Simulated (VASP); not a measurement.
## Sn: relaxation of volume and atoms at fixed shape with LDA

Crystal: Sn.

```
Sn
1.0
     0.00000    3.23334    3.23334
     3.23334    0.00000    3.23334
     3.23334    3.23334    0.00000
Sn
2
Cartesian
  0.0000 0.0000 0.0000
  1.6167 1.6167 1.6167
```

This isn't the form of Sn at room conditions, which is tetragonal (white tin).

```json
{"Program": "VASP 6.6.1", "Task": "relaxation of volume and atoms at fixed shape", "Functional": "LDA", "Potentials or basis": "VASP PAW LDA potentials, release 64 (Sn_d)", "Cutoff": "500 eV", "k mesh": "7 × 7 × 7", "Occupations": "fermi-dirac, width 0.05 eV", "Spin": "no spin polarisation", "Dipole correction": "no", "Further INCAR settings": "ALGO = Normal; EDIFF = 1e-07; IBRION = 2; EDIFFG = -0.02; NSW = 80; ISIF = 8"}
```

| Item | Value |
| --- | --- |
| Relaxed volume | 33.97 Å³/atom |
| Relaxed cell | a = 4.580 Å, b = 4.580 Å, c = 4.580 Å, α = 60.00°, β = 60.00°, γ = 60.00° |
| Space group after relaxing (to 0.1 Å) | Fd-3m (No. 227) |
| Energy gained by relaxing | 0.1 meV/atom |
| Ionic steps | 2 |
| Pressure after relaxing | -0.1 GPa |
| Band gap on the k mesh | zero (bands 14 and 15 overlap by 0.14 eV) |

The path:
| step | energy change (eV) | largest force (eV/Å) | pressure (GPa) | volume (Å³) |
| --- | --- | --- | --- | --- |
| 1 | 0.0000 | 0.0000 | 0.16 | 67.61 |
| 2 | -0.0001 | 0.0000 | -0.05 | 67.94 |

Final structure:
```xyz
2
Lattice="0.0000 3.2387 3.2387 3.2387 0.0000 3.2387 3.2387 3.2387 0.0000" Properties=species:S:1:pos:R:3 pbc="T T T"
Sn    3.2387    3.2387    6.4773
Sn    1.6193    1.6193    1.6193
```

Levels at points of the mesh, in eV from the Fermi level:
```csv
k point,band 10,band 11,band 12,band 13,band 14,band 15,band 16,band 17,band 18
"(0.00, 0.00, 0.00)",-21.14,-10.59,-0.66,0.18,0.18,0.18,2.24,2.24,2.24
```

It took 30 s on 1 thread of Intel Xeon 8481C, on a shared host, peak memory 0.18 GiB.

Caveat: spin-orbit coupling is left out, which moves the levels of the heavy elements.
